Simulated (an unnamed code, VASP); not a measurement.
# MoH4: VASP beside the unnamed code

File INCAR:

```
SYSTEM = MoH4
PREC = Accurate
ENCUT = 910
EDIFF = 1E-7
ISMEAR = 0
SIGMA = 0.1
LREAL = .FALSE.
LASPH = .TRUE.
NELM = 120
ALGO = Normal
ISIF = 3
LWAVE = .FALSE.
LCHARG = .FALSE.
GGA = PE
IBRION = 2
NSW = 90
EDIFFG = -0.04
GGA_COMPAT = .FALSE.
NELMIN = 4
```

KPOINTS

```
Automatic mesh
0
G
  4 4 4
  0 0 0
```

POSCAR

```
MoH4
1.0
    3.8310019600      0.0000000000      0.0000000000
    0.0000000000      3.8310019600      0.0000000000
    0.0000000000      0.0000000000      5.4178549300
H Mo
4 1
Direct
    0.5000000000      0.0000000000      0.2500000000
    0.0000000000      0.5000000000      0.7500000000
    0.5000000000      0.0000000000      0.7500000000
    0.0000000000      0.5000000000      0.2500000000
    0.0000000000      0.0000000000      0.0000000000
```

Input for the unnamed code:

```yaml
crystal:
  lattice:
    - [3.83100196, 0.0, 0.0]
    - [0.0, 3.83100196, 0.0]
    - [0.0, 0.0, 5.41785493]
  atoms:
    - { symbol: H, position: [0.5, 0.0, 0.25] }
    - { symbol: H, position: [0.0, 0.5, 0.75] }
    - { symbol: H, position: [0.5, 0.0, 0.75] }
    - { symbol: H, position: [0.0, 0.5, 0.25] }
    - { symbol: Mo, position: [0.0, 0.0, 0.0] }
basis:
  ecutwfc: 420
kpoints:
  mp_grid: { grid: [4, 4, 4] }
hamiltonian:
  xc: pbe
scf:
  occupations: { method: gaussian, width: 0.1 }
  lower_state_search: "off"
output:
  forces: true
  stress: true
  eigenvalues: true
relax:
  adjacent_minimum: "off"
  f_tol: 0.04
  max_steps: 70
  cell: { stress_tol: 0.4 }
```

Change from the starting cell: ordered vacancies on the cation sites of fluorite (P4/mmm, No. 123).

Alike in both runs: task relaxation of cell and atoms; functional PBE; k mesh 4 × 4 × 4; occupations gaussian, width 0.1 eV; no spin polarisation.

```csv
,VASP,unnamed code
version,VASP 6.6.1,unnamed code
potentials or method,"VASP PAW PBE potentials, release 64 (H_h, Mo_sv), cutoff 910 eV","scalar-relativistic, plane waves, PAW"
valence electrons in the cell,18,18
```

The unnamed code gave:

```
gap on the k mesh at the Fermi level, each at its own relaxed structure (eV) : none
relaxed volume (Å³/atom)                                                     : 9.15
relaxed cell length with the largest relative difference (Å)                 : 5.864
```

**Question.** Which values does VASP return?

**Answer.** gap on the k mesh at the Fermi level, each at its own relaxed structure (eV): none; relaxed volume (Å³/atom): 8.13; relaxed cell length with the largest relative difference (Å): 5.207.

A gap of «none» marks a metal or a gap that the smearing closes. One of these differences is far larger than is usual between the two programs; its cause wasn't traced.

The k mesh is coarse, so the values compare programs but aren't converged. Noted on VASP's run: the volume moved by over 15 %.

Time and hardware:

|  | VASP | unnamed code |
| --- | --- | --- |
| wall time | not given | 12 s |
| run on | 1 core | 1 thread |
| processor | Intel Xeon 6975P-C (Granite Rapids) | Intel Xeon Platinum 8488C (Sapphire Rapids) |
| launch command | `mpirun -np 1 vasp_std > vasp.out` | `dft run input.yaml --threads 1 --pin off --max-ram 2048MiB --backend cpu --events-out ev --progress --plain --runs-dir out` |

Each run was timed once on a shared host, so it is rough. The unnamed code's time covers its whole relaxation, of 13 steps. The unnamed code was a development build.
